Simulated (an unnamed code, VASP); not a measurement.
**Li2S in VASP and in the unnamed code**

Contents of POSCAR:

```
Li2S
1.0
    0.0000000000      2.9835756813      2.7909673284
    2.9835756813      0.0000000000      2.7909673284
    2.9835756813      2.9835756813      0.0000000000
Li S
2 1
Direct
    0.2500000000      0.2500000000      0.2500000000
    0.7500000000      0.7500000000      0.7500000000
    0.0000000000      0.0000000000      0.0000000000
```

File INCAR.step1:

```
PREC     = Accurate       # precision mode
ENCUT    = 650            # plane-wave cutoff, eV
EDIFF    = 1E-5           # SCF threshold, eV
ISMEAR   = 0              # smearing method
SIGMA    = 0.01           # smearing width, eV
LREAL    = False          # projectors in reciprocal space
LASPH    = True           # aspherical terms in the spheres
NELM     = 120            # most SCF steps
ALGO     = Normal         # electronic algorithm
ISIF     = 2              # what is computed and relaxed
LWAVE    = True           # write WAVECAR
LCHARG   = False          # write CHGCAR
NBANDS   = 13             # bands
GGA      = PE             # functional
GGA_COMPAT= False
```

Contents of INCAR.step2:

```
PREC     = Accurate       # precision mode
ENCUT    = 650            # plane-wave cutoff, eV
EDIFF    = 1E-6           # SCF threshold, eV
ISMEAR   = 0              # smearing method
SIGMA    = 0.01           # smearing width, eV
LREAL    = False          # projectors in reciprocal space
LASPH    = True           # aspherical terms in the spheres
NELM     = 120            # most SCF steps
ALGO     = Normal         # electronic algorithm
ISIF     = 2              # what is computed and relaxed
LWAVE    = False          # write WAVECAR
LCHARG   = False          # write CHGCAR
GGA      = PE             # functional
LHFCALC  = True           # exact exchange
HFSCREEN = 0.2079         # screening, 1/A
PRECFOCK = Normal       
NBANDS   = 13             # bands
ISTART   = 1            
GGA_COMPAT= False
```

File KPOINTS:

```
Automatic mesh
0
Gamma
  6 6 6
```

Input for the unnamed code:

```yaml
crystal:
  lattice:
    - [0.0, 2.9835756813, 2.7909673284]
    - [2.9835756813, 0.0, 2.7909673284]
    - [2.9835756813, 2.9835756813, 0.0]
  atoms:
    - { symbol: Li, position: [0.25, 0.25, 0.25] }
    - { symbol: Li, position: [0.75, 0.75, 0.75] }
    - { symbol: S, position: [0.0, 0.0, 0.0] }
kpoints:
  mp_grid: { grid: [6, 6, 6] }
  band_path:
    path:
      - [0.0, 0.0, 0.0]
      - [0.5, 0.0, 0.5]
      - [0.625, 0.25, 0.625]
      - [0.375, 0.375, 0.75]
      - [0.5, 0.5, 0.5]
      - [0.5, 0.25, 0.75]
      - [0.5, 0.5, 0.0]
    npoints: 1
hamiltonian:
  xc: hse06
scf:
  occupations: { method: fixed }
  n_extra_bands: 4
output:
  forces: true
  stress: true
  eigenvalues: true
  write_density: true
  write_potential: true
  elf: true
  volumetric_format: npy
```

Change from the starting cell: epitaxial_xy strain +4.9%.

Alike in both runs: task single point; functional HSE06; k mesh 6 × 6 × 6; no spin polarisation.

|  | VASP | unnamed code |
| --- | --- | --- |
| version | VASP 6.6.1 | unnamed code |
| potentials or method | VASP PAW PBE potentials, release 64 (Li_sv, S) | plane waves, PAW |
| plane-wave cutoff (eV) | 650 | 420 |
| occupations | gaussian, width 0.01 eV | fixed |
| valence electrons in the cell | 12 | 12 |

|  | VASP | unnamed code | unnamed code less VASP |
| --- | --- | --- | --- |
| gap on the k mesh at the Fermi level (eV) | 4.08 | 4.09 | +0.004 |
| pressure (GPa) | -3.3 | -3.1 | +0.17 |
| traceless stress, the component that is largest in VASP (GPa) | 2.78 | 2.78 | +0.004 |

The unnamed code's warnings: stress exchange threshold loose, stress scf threshold loose.

How long it took:

- unnamed code: 28 s of wall time on 4 threads of an Arm Neoverse V1, started by `dft run input.yaml --threads 4 --pin off --max-ram 4608MiB --backend cpu --events-out ev --progress --plain --runs-dir out`.

Each run was timed once on a host shared with other jobs, which can slow it. A time includes anything else that the run computed. The unnamed code was a development build.
